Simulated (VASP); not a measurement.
**MnZn: vibrations by perturbation theory with LDA**

Crystal: MnZn.

```
Mn Zn
1.0
     2.86471    0.00000    0.00000
     0.00000    2.86471    0.00000
     0.00000    0.00000    2.86471
Mn Zn
1 1
Direct
  0.00000 0.00000 0.00000
  0.50000 0.50000 0.50000
```

- Program: VASP 6.6.1
- Task: vibrations by perturbation theory
- Functional: LDA
- Potentials or basis: VASP PAW LDA potentials, release 64 (Mn_pv, Zn)
- Cutoff: 500 eV
- k mesh: 14 × 14 × 14
- Occupations: gaussian, width 0.2 eV
- Spin: collinear spin, ferromagnetic start
- Starting moments: [2.76, 0.0] μB
- Dipole correction: no
- Further INCAR settings: ALGO = Normal; EDIFF = 1e-08; IBRION = 8; NSW = 1

```yaml
Net_moment: 2.55 μB per cell
Site_moments: Mn +2.51; Zn -0.02 μB
Valence_electrons_inside_the_program's_atomic_spheres: Mn 11.80; Zn 11.11
Highest_phonon_frequency_at_Γ: 280 cm⁻¹
```

Phonon frequencies in cm⁻¹ (negative: imaginary):
```tsv
q point	frequencies
(0.000, 0.000, 0.000)	0 0 0 280 280 280
```

Wall time 23 min on 1 thread of Oxide Virtual Turin-like Processor, on a shared host, peak memory 0.45 GiB.

Caveat: the cell stands under pressure or tension, which shifts response properties.
